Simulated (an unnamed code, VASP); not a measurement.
# ZrO2 in VASP and in the unnamed code

```xyz
3
Lattice="0.0000 2.5829 2.5447 2.5829 0.0000 2.5447 2.5829 2.5829 0.0000" Properties=species:S:1:pos:R:3 pbc="T T T"
Zr    0.0000    0.0000    0.0000
O     1.2914    1.2914    1.2724
O     3.8743    3.8743    3.8171
```

Change from the starting cell: strain +0.015 along x and y, +0.000 along z, atoms carried along.

Alike in both runs: task single point; functional r2SCAN; k mesh 8 × 8 × 8; occupations gaussian, width 0.05 eV; no spin polarisation.

|  | VASP | unnamed code |
| --- | --- | --- |
| version | VASP 6.6.1 | unnamed code |
| potentials or method | VASP PAW PBE potentials, release 64 (Zr_sv, O), cutoff 660 eV | scalar-relativistic, plane waves, PAW |
| valence electrons in the cell | 24 | 24 |

|  | VASP | unnamed code | unnamed code less VASP |
| --- | --- | --- | --- |
| gap on the k mesh at the Fermi level (eV) | 3.61 | 3.62 | +0.011 |
| least direct gap on the mesh (eV) | 4.06 | 4.07 | +0.011 |
| pressure (GPa) | -7.2 | -7.2 | +0.03 |
| traceless stress, the component that is largest in VASP (GPa) | 4.39 | 4.39 | +0.006 |

VASP's potentials were made for PBE, not for r2SCAN.

Cost of the runs:

|  | VASP | unnamed code |
| --- | --- | --- |
| wall time | not given | 5.1 s |
| run on | 1 core | 2 threads |
| processor | Intel Xeon 6975P-C (Granite Rapids) | Intel Xeon at 2.5 GHz (Skylake/Cascade Lake) |
| launch command | `mpirun -np 1 vasp_std > vasp.out` | `dft run input.yaml --threads 2 --pin off --max-ram 5120MiB --backend cpu --events-out ev --progress --plain --runs-dir out` |

Each run was timed once on a shared host, so it is rough. A time includes anything else that the run computed. The unnamed code was a development build. These times show the scale of the cost.
